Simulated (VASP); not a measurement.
Here is a VASP 6.6.1 calculation.

Contents of INCAR:

```
SYSTEM = I
ALGO = Normal
EDIFF = 1E-6
ENCUT = 500
GGA = PE
GGA_COMPAT = .False.
ISIF = 2
ISMEAR = -1
LASPH = .True.
LCHARG = .False.
LREAL = .False.
LWAVE = .False.
NBANDS = 14
NELM = 120
PREC = Accurate
SIGMA = 0.06122561905347299
```

File KPOINTS:

```
k-points
0
Gamma
  8 8 8
  0 0 0
```

The input POSCAR:

```
I
1.0
    0.0000000000      3.9532546213      3.9532546213
    3.9532546213      0.0000000000      3.9532546213
    3.9532546213      3.9532546213      0.0000000000
I
2
Direct
    0.0000000000      0.0000000000      0.0000000000
    0.2500000000      0.2500000000      0.2500000000
```

Potentials or basis: VASP PAW PBE potentials, release 64 (I).

Run with:

```bash
$ cat potpaw_PBE.64/I/POTCAR > POTCAR
$ mpirun -np 1 vasp_std > vasp.out
```

(1) Estimate the band gap on the k mesh.

(2) Predict the pressure.

Answers

(1) zero (bands 7 and 8 overlap by 1.12 eV).

(2) -0.2 GPa.

Caveat: spin-orbit coupling is left out, which moves the levels of the heavy elements.

Cost: the PBE single point behind this (2 atoms in its input) took 49 s of wall time on one MPI rank of Intel Xeon 8481C. The host was shared, so the time is rough.
